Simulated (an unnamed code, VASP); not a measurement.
PbSe in VASP and in the unnamed code

```xyz
2
Lattice="0.0000 3.0204 3.0204 3.0204 0.0000 3.0204 3.0204 3.0204 0.0000" Properties=species:S:1:pos:R:3 pbc="T T T"
Pb    0.0000    0.0000    0.0000
Se    3.0204    3.0204    3.0204
```

Alike in both runs: task single point; functional LDA; k mesh 10 × 10 × 10; occupations fermi-dirac, width 0.1 eV; non-collinear spin, spin-orbit coupling.

```csv
,VASP,unnamed code
version,VASP 6.6.1,unnamed code
potentials or method,"VASP PAW LDA potentials, release 64 (Pb_d, Se)","PAW with the unnamed code's default frozen-core files, fully relativistic files with spin-orbit coupling"
plane-wave cutoff (eV),520,420
valence electrons in the cell,20,30
```

```csv
,VASP,unnamed code,unnamed code less VASP
pressure (GPa),-0.2,-0.4,-0.26
```

LDA's correlation is that of Perdew and Zunger in VASP and of Perdew and Wang (1992) in the unnamed code. VASP's potentials hold 20 valence electrons a cell and the unnamed code's 30, so a difference there can come from the potentials and not from the codes.

How long it took:

- unnamed code: 38 s of wall time on 1 thread of an Arm Neoverse V2, started by `dft run input.yaml --threads 1 --pin off --max-ram 3072MiB --backend cpu --events-out ev --progress --plain --runs-dir out`.

Each run was timed once on a host shared with other jobs, which can slow it. A run may also have computed things that aren't shown. The unnamed code was a development build. These times show the scale of the cost.
